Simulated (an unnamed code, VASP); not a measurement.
# One calculation of Li3ReBi, two programs

```
Li Re Bi
1.0
     4.11781    0.00000    0.00000
     0.00000    4.11781    0.00000
     0.00000    0.00000    4.13654
Li Re Bi
3 1 1
Direct
  0.50000 0.50000 0.00000
  0.50000 0.00000 0.50000
  0.00000 0.50000 0.50000
  0.00000 0.00000 0.00000
  0.50000 0.50000 0.50000
```

Alike in both runs: task relaxation of cell and atoms; functional PBE; k mesh 4 × 4 × 4; occupations gaussian, width 0.1 eV; no spin polarisation.

|  | VASP | unnamed code |
| --- | --- | --- |
| version | VASP 6.6.1 | unnamed code |
| potentials or method | VASP PAW PBE potentials, release 64 (Li_sv, Re, Bi_d), cutoff 600 eV | scalar-relativistic, plane waves, PAW |
| valence electrons in the cell | 31 | 39 |

|  | VASP | unnamed code | unnamed code less VASP |
| --- | --- | --- | --- |
| gap on the k mesh at the Fermi level, each at its own relaxed structure (eV) | none | none | - |
| relaxed volume (Å³/atom) | 21.97 | 22.15 | +0.182 |
| relaxed cell length with the largest relative difference (Å) | 4.789 | 4.802 | +0.0132 |

A gap of «none» marks a metal or a gap that the smearing closes. VASP's potentials hold 31 valence electrons a cell and the unnamed code's 39, so a difference there can come from the potentials and not from the codes.

The k mesh is coarse, so the values compare programs but aren't converged. Spin-orbit coupling is off throughout. Noted on VASP's run: the cutoff is short for stress, so the pressure is rough; the volume moved by over 15 %.

Time and hardware:

|  | VASP | unnamed code |
| --- | --- | --- |
| wall time | not given | 19 s |
| run on | 1 core | 1 thread |
| processor | Intel Xeon 6975P-C (Granite Rapids) | Arm Neoverse V2 |
| launch command | `mpirun -np 1 vasp_std > vasp.out` | `dft run input.yaml --threads 1 --pin off --max-ram 2560MiB --backend cpu --events-out ev --progress --plain --runs-dir out` |

Each run was timed once on a host shared with other jobs, which can slow it. The unnamed code's time covers its whole relaxation, of 7 steps. The unnamed code was a development build. These times show the scale of the cost.
